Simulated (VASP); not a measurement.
A run of VASP 6.6.1 is set up as follows.

The input INCAR:

```
SYSTEM = VMoN2
ALGO     = Normal         ! electronic algorithm
EDIFF    = 1E-6           ! SCF threshold, eV
ENCUT    = 600            ! plane-wave cutoff, eV
GGA      = PE             ! functional
GGA_COMPAT= .False.      
ISIF     = 2              ! what is computed and relaxed
ISMEAR   = 0              ! smearing method
ISPIN    = 2              ! spin polarisation
LASPH    = .True.         ! aspherical terms in the spheres
LCHARG   = .False.        ! write CHGCAR
LMAXMIX  = 4              ! l up to which the mixer works
LORBIT   = 11             ! projections on sites
LREAL    = .False.        ! projectors in reciprocal space
LWAVE    = .False.        ! write WAVECAR
MAGMOM   = 2 1 0 0        ! initial moments
NBANDS   = 30             ! bands
NELM     = 200            ! most SCF steps
PREC     = Accurate       ! precision mode
SIGMA    = 0.15           ! smearing width, eV
```

KPOINTS

```
k-points
0
Gamma
  4 4 3
  0 0 0
```

The input POSCAR:

```
VMoN2
1.0
    2.9983194968      0.0000000000      0.0000000000
    0.0000000000      2.9983194968      0.0000000000
    0.0000000000      0.0000000000      4.2280907892
V Mo N
1 1 2
Direct
    0.5000000000      0.5000000000      0.0000000000
    0.0000000000      0.0000000000      0.5000000000
    0.0000000000      0.0000000000      0.0000000000
    0.5000000000      0.5000000000      0.5000000000
```

Potentials or basis: VASP PAW PBE potentials, release 64 (V_sv, Mo_sv, N).

The run is started by

```console
$ cat potpaw_PBE.64/V_sv/POTCAR potpaw_PBE.64/Mo_sv/POTCAR potpaw_PBE.64/N/POTCAR > POTCAR
$ mpirun -np 1 vasp_std > vasp.out
```

Q: What does it give for the pressure?

A: 0.3 GPa.

Q: What does it give for the net moment?

A: -0.01 μB per cell.

Stress tensor (GPa, compression positive):
```
0.41 0.00 0.00
0.00 0.41 0.00
0.00 0.00 0.07
```

Caveat: the k points lie up to 0.52 Å⁻¹ apart; the moments typed at the start vanished in this run.

Time and hardware: the PBE single point behind this (4 atoms in its input) needed 44 s on one MPI rank of Intel Xeon (Emerald Rapids). The host was shared, so the time is rough.
